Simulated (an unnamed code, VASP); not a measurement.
# Te2I3 in VASP and in the unnamed code

The input INCAR:

```
SYSTEM = Te2I3
ALGO     = Normal         ! electronic algorithm
EDIFF    = 1E-6           ! SCF threshold, eV
EDIFFG   = -0.01          ! ionic threshold
ENCUT    = 600            ! plane-wave cutoff, eV
GGA      = PE             ! functional
IBRION   = 2              ! ionic algorithm
ISIF     = 3              ! what is computed and relaxed
ISMEAR   = 0              ! smearing method
LASPH    = .True.         ! aspherical terms in the spheres
LCHARG   = .False.        ! write CHGCAR
LREAL    = .False.        ! projectors in reciprocal space
LWAVE    = .False.        ! write WAVECAR
NELM     = 80             ! most SCF steps
NSW      = 100            ! ionic steps
PREC     = Accurate       ! precision mode
SIGMA    = 0.1            ! smearing width, eV
```

KPOINTS

```
k-points
0
Gamma
  6 6 6
  0 0 0
```

File POSCAR:

```
Te2I3
1.0
    4.1242031070      2.3811097740      4.4176791215
   -4.1242031070      2.3811097740      4.4176791215
    0.0000000000     -4.7622195481      4.4176791215
Te I
2 3
Direct
    0.3285016344      0.3285016344      0.3285016344
    0.6714983656      0.6714983656      0.6714983656
    0.2760181639      0.7239818361      0.0000000000
    0.0000000000      0.2760181639      0.7239818361
    0.7239818361      0.0000000000      0.2760181639
```

Input for the unnamed code:

```yaml
crystal:
  lattice:
    - [4.124203107, 2.381109774, 4.4176791215]
    - [-4.124203107, 2.381109774, 4.4176791215]
    - [0.0, -4.7622195481, 4.4176791215]
  atoms:
    - { symbol: Te, position: [0.3285016344, 0.3285016344, 0.3285016344] }
    - { symbol: Te, position: [0.6714983656, 0.6714983656, 0.6714983656] }
    - { symbol: I, position: [0.2760181639, 0.7239818361, 0.0] }
    - { symbol: I, position: [0.0, 0.2760181639, 0.7239818361] }
    - { symbol: I, position: [0.7239818361, 0.0, 0.2760181639] }
basis:
  ecutwfc: 420
kpoints:
  mp_grid: { grid: [6, 6, 6] }
hamiltonian:
  xc: pbe
scf:
  occupations: { method: gaussian, width: 0.1 }
output:
  forces: true
  stress: true
  eigenvalues: true
  write_density: true
  write_potential: true
  elf: true
  volumetric_format: npy
relax:
  adjacent_minimum: "off"
  f_tol: 0.01
  max_steps: 80
  cell: { stress_tol: 0.05 }
```

Change from the starting cell: species swapped into the Ni3Se2 type (R32, No. 155).

Alike in both runs: task relaxation of cell and atoms; functional PBE; k mesh 6 × 6 × 6; occupations gaussian, width 0.1 eV; no spin polarisation.

|  | VASP | unnamed code |
| --- | --- | --- |
| version | VASP 6.6.1 | unnamed code |
| potentials or method | VASP PAW PBE potentials, release 64 (Te, I) | scalar-relativistic, plane waves, PAW |
| plane-wave cutoff (eV) | 600 | 420 |
| valence electrons in the cell | 33 | 83 |

VASP gave:

```
gap on the k mesh at the Fermi level, each at its own relaxed structure (eV)  : none
relaxed volume (Å³/atom)                                                      : 55.65
relaxed length of the cell vector where the two differ most in proportion (Å) : 6.780
```

What did the unnamed code give for the same quantities?

gap on the k mesh at the Fermi level, each at its own relaxed structure (eV): none; relaxed volume (Å³/atom): 54.82; relaxed length of the cell vector where the two differ most in proportion (Å): 6.728.

A gap of «none» marks a metal or a gap that the smearing closes. VASP's potentials hold 33 valence electrons a cell and the unnamed code's 83, so a difference there can come from the potentials and not from the codes.

Spin-orbit coupling is off throughout.

Time and hardware:

|  | VASP | unnamed code |
| --- | --- | --- |
| wall time | not given | 166 s |
| run on | 1 core | 1 thread |
| processor | AMD EPYC 9R45 (Zen 5) | Intel Xeon 6975P-C (Granite Rapids) |
| launch command | `mpirun -np 1 vasp_std > vasp.out` | `dft run input.yaml --threads 1 --pin off --max-ram 2560MiB --backend cpu --events-out ev --progress --plain --runs-dir out` |

Each run was timed once on a host shared with other jobs, which can slow it. The unnamed code's time covers its whole relaxation, of 8 steps. The unnamed code was a development build.
